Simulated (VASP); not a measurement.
# WSe2 in VASP: single point with PBEsol+D3(BJ)

Aim: the single point of WSe2 with PBEsol+D3(BJ).

Program: VASP 6.6.1. These are calculated values, not measurements. Logs are shortened: lines on timing, memory, paths and dates and some standing lists are left out, and cuts for length are marked.

### Step 1. The cell of the first run

The cell holds a slab with vacuum, 3 atoms: a = 3.235 Å, b = 3.235 Å, c = 26.140 Å, α = 90.00°, β = 90.00°, γ = 120.00°.

### Step 2. Single point, PBEsol+D3(BJ)

The input, INCAR:

```
ALGO     = Normal         # electronic algorithm
DIPOL    = 0.5 0.5 0.363
EDIFF    = 1E-6           # SCF threshold, eV
ENCUT    = 400            # plane-wave cutoff, eV
GGA      = PS             # functional
GGA_COMPAT= F            
IDIPOL   = 3            
ISIF     = 2              # what is computed and relaxed
ISMEAR   = 0              # smearing method
IVDW     = 12             # dispersion correction
LASPH    = T              # aspherical terms in the spheres
LCHARG   = T              # write CHGCAR
LDIPOL   = T            
LELF     = T              # ELF
LREAL    = F              # projectors in reciprocal space
LVACPOTAV= T            
LVHAR    = T            
LWAVE    = F              # write WAVECAR
NBANDS   = 20             # bands
NELM     = 120            # most SCF steps
NELMDL   = -8           
PREC     = Accurate       # precision mode
SIGMA    = 0.04           # smearing width, eV
```

The input, KPOINTS:

```
k-points
0
Gamma
  12 12 1
```

The input, POSCAR:

```
WSe2
1.0
    3.2353893154      0.0000000000      0.0000000000
   -1.6176946577      2.8019293383      0.0000000000
    0.0000000000      0.0000000000     26.1400000000
Se W
2 1
Direct
    0.6666666667      0.3333333333      0.2986174185
    0.6666666667      0.3333333333      0.4271712046
    0.3333333333      0.6666666667      0.3629386315
```

Potentials or basis: VASP PAW PBE potentials, release 64 (Se, W_sv).

Started as:

```
> cat potpaw_PBE.64/Se/POTCAR potpaw_PBE.64/W_sv/POTCAR > POTCAR
> mpirun -np 1 vasp_std > vasp.out
```

OUTCAR:

```text
EDIFF = 1E-6
   ENCUT = 400
   GGA = PS
   ISIF = 2
   ISMEAR = 0
   IVDW = 12
   LASPH = T
   LREAL = F
   NELM = 120
   NELMDL = -8
   PREC = Accurate
 IVDW          = 12

 ion  position               nearest neighbor table
   1  0.667  0.333  0.299-   3 2.51   3 2.51   3 2.51
   2  0.667  0.333  0.427-   3 2.51   3 2.51   3 2.51
   3  0.333  0.667  0.363-   2 2.51   2 2.51   2 2.51   1 2.51   1 2.51   1 2.51

  LATTYP: Found a hexagonal cell.
 ALAT       =     3.2353893154
 C/A-ratio  =     8.0793986293

  Lattice vectors:

 A1 = (   3.2353893154,   0.0000000000,   0.0000000000)
 A2 = (  -1.6176946577,   2.8019293383,   0.0000000000)
 A3 = (   0.0000000000,   0.0000000000,  26.1400000000)

Analysis of symmetry for initial positions (statically):
=====================================================================
 Subroutine PRICEL returns:
 Original cell was already a primitive cell.

 Routine SETGRP: Setting up the symmetry group for a
 hexagonal supercell.

 Subroutine GETGRP returns: Found  6 space group operations
 (whereof  6 operations were pure point group operations)
 out of a pool of 24 trial point group operations.

The static configuration has the point symmetry C_3v.

Analysis of symmetry for dynamics (positions and initial velocities):
=====================================================================
 Subroutine PRICEL returns:
 Original cell was already a primitive cell.

 Routine SETGRP: Setting up the symmetry group for a
 hexagonal supercell.

 Subroutine GETGRP returns: Found  6 space group operations
 (whereof  6 operations were pure point group operations)
 out of a pool of 24 trial point group operations.

The dynamic configuration has the point symmetry C_3v.

 Subroutine INISYM returns: Found  6 space group operations
 (whereof  6 operations are pure point group operations),
 and found     1 'primitive' translations

----------------------------------------------------------------------------------------

                                     Primitive cell

  volume of cell :     236.9678

  direct lattice vectors                    reciprocal lattice vectors
     3.235389315  0.000000000  0.000000000     0.309081814  0.178448469  0.000000000
    -1.617694658  2.801929338  0.000000000     0.000000000  0.356896938  0.000000000
     0.000000000  0.000000000 26.140000000     0.000000000  0.000000000  0.038255547

  length of vectors
     3.235389315  3.235389315 26.140000000     0.356896938  0.356896938  0.038255547
[... 81 lines left out ...]
   IBRION =     -1    ionic relax: 0-MD 1-quasi-New 2-CG
   NFREE  =      0    steps in history (QN), initial steepest desc. (CG)
   ISIF   =      2    stress and relaxation
   ISYM   =      2    0-nonsym 1-usesym 2-fastsym
   POTIM  = 0.5000    time-step for ionic-motion
   TEBEG  =    0.0;   TEEND  =   0.0 temperature during run
   PSTRESS=    0.0 pullay stress
   NELECT =      26.0000    total number of electrons
   NUPDOWN=      -1.0000    fix difference up-down
   EMIN   =  10.00;   EMAX   =-10.00  energy-range for DOS
   EFERMI =   0.00;   METHOD = LEGACY
   ISMEAR =     0;   SIGMA  =   0.04  broadening in eV -4-tet -1-fermi 0-gaus
   EFERMI_NEDOS =   21; number of points for ismear=-14 and -15
   IALGO  =     38    algorithm
   IMIX   =      4    mixing-type and parameters
     AMIX     =   0.40;   BMIX     =  1.00
     AMIX_MAG =   1.60;   BMIX_MAG =  1.00
  volume/ion in A,a.u.               =      78.99       533.05
  Fermi-wavevector in a.u.,A,eV,Ry     =   0.783735  1.481045  8.357260  0.614241
  Thomas-Fermi vector in A             =   1.887725
   LORBIT       =      0    0 simple, 1 ext, 2 COOP (PROOUT), +10 PAW based schemes
   GGA     = PS    functional components
   LHFCALC =     F    Hartree Fock is set to
   AEXX    =    0.0000 exact exchange contribution
   IVDW    =    12    specifies the selected vdW correction
   LEPSILON=     F    determine dielectric tensor
   LRPA    =     F    only Hartree local field effects (RPA)
 non-spin polarized calculation
 Gauss-broadening in eV      SIGMA  =   0.04
  energy-cutoff  :      400.00
  volume of cell :      236.97
 maximum number of plane-waves:      4332
 NGX is ok and might be reduce to    24
   NGX = 11   NGY = 11   NGZ = 85

 dipolmoment           0.000000      0.000000     -0.000000 electrons x Angstroem

 number of electron      26.0000001 magnetization

 dipolmoment           0.000000      0.000000      0.000111 electrons x Angstroem

 Free energy of the ion-electron system (eV)
  ---------------------------------------------------
  ext. energy  EPLUGINS =         0.00000000
  ---------------------------------------------------
  free energy    TOTEN  =       -23.22083472 eV

  energy without entropy =      -23.22083472  energy(sigma->0) =      -23.22083472

 E-fermi :  -2.0926     XC(G=0):  -3.1403

 val. band max:       -2.3041264127   @ k =   0.3333   0.3333   0.0000
 cond. band min:      -0.6544617991   @ k =   0.1667   0.1667   0.0000
 fundamental gap:      1.6496646136
 Fermi energy:        -2.0925699514

 k-point     1 :       0.0000    0.0000    0.0000
  band No.  band energies     occupation
      1     -76.2020      2.00000
      2     -40.4959      2.00000
      3     -40.3087      2.00000
      4     -40.3087      2.00000
      5     -17.3273      2.00000
      6     -16.0214      2.00000
[... 426 lines left out ...]
     19       4.3407      0.00000
     20       6.4249      0.00000

------------------------ aborting loop because EDIFF is reached ----------------------------------------

 Edisp (eV)   -0.87889

 E8    (eV) :    -0.6130

  FORCE on cell =-STRESS in cart. coord.  units (eV):
  Direction    XX          YY          ZZ          XY          YZ          ZX
  --------------------------------------------------------------------------------------
  -------------------------------------------------------------------------------------
  Total       0.32720     0.32720     0.33876     0.00000     0.00000     0.00000
  in kB       2.21228     2.21228     2.29044     0.00000     0.00000     0.00000
  external pressure =        2.24 kB  Pullay stress =        0.00 kB

 VOLUME and BASIS-vectors are now :
 -----------------------------------------------------------------------------
  energy-cutoff  :      400.00
  volume of cell :      236.97
      direct lattice vectors                 reciprocal lattice vectors
     3.235389315  0.000000000  0.000000000     0.309081814  0.178448469  0.000000000
    -1.617694658  2.801929338  0.000000000     0.000000000  0.356896938  0.000000000
     0.000000000  0.000000000 26.140000000     0.000000000  0.000000000  0.038255547

 POSITION                                       TOTAL-FORCE (eV/Angst)
 -----------------------------------------------------------------------------------
      1.61769      0.93398      7.80586         0.000000      0.000000     -0.092328
      1.61769      0.93398     11.16626         0.000000      0.000000      0.128118
     -0.00000      1.86795      9.48722        -0.000000     -0.000000     -0.035791
 -----------------------------------------------------------------------------------
    total drift:                                0.000000     -0.000000      0.000491

  FREE ENERGIE OF THE ION-ELECTRON SYSTEM (eV)
  ---------------------------------------------------
  free  energy   TOTEN  =       -24.0997243119 eV

  energy  without entropy=      -24.0997243119  energy(sigma->0) =      -24.09972431

 vacuum level on the upper side and lower side of the slab         2.807         2.804
```

stdout:

```text
POSCAR found type information on POSCAR SeW
 POSCAR found :  2 types and       3 ions
 scaLAPACK will be used
 -----------------------------------------------------------------------------
|                                                                             |
[... 23 lines left out ...]
|     field-free region was found. Please increase the size of  your cell     |
|     in the dimension of the dipole correction to obtain accurate            |
|     workfunction values.                                                    |
|                                                                             |
 -----------------------------------------------------------------------------
```

It took 1.9 min on 1 thread of Intel Xeon (Emerald Rapids), shared host; peak memory 0.33 GiB.

What came out:

| Item | Value |
| --- | --- |
| Free energy | -24.0997 eV |
| Largest force | 0.128 eV/Å |
| Band gap on the k mesh | 1.65 eV (least direct gap 1.83 eV) |
| Dispersion energy per atom | -0.293 eV |

Forces in eV/Å, atoms in the order of the input:
```
Se   0.000  0.000 -0.092
Se   0.000  0.000  0.128
W    0.000  0.000 -0.036
```

Levels at points of the mesh, in eV from the valence-band top:
```csv
k point,band 9,band 10,band 11,band 12,band 13,band 14,band 15,band 16,band 17,band 18
"(0.00, 0.00, 0.00)",-2.29,-2.29,-1.10,-1.10,-0.53,3.17,3.17,3.35,3.35,4.45
"(0.50, 0.00, 0.00)",-4.31,-2.99,-2.27,-1.06,-0.76,2.67,2.92,3.79,4.57,4.61
```

Caveat: the PAW data sets were made with another functional, which shifts forces and pressure a little; spin-orbit coupling is left out, which moves the levels of the heavy elements.
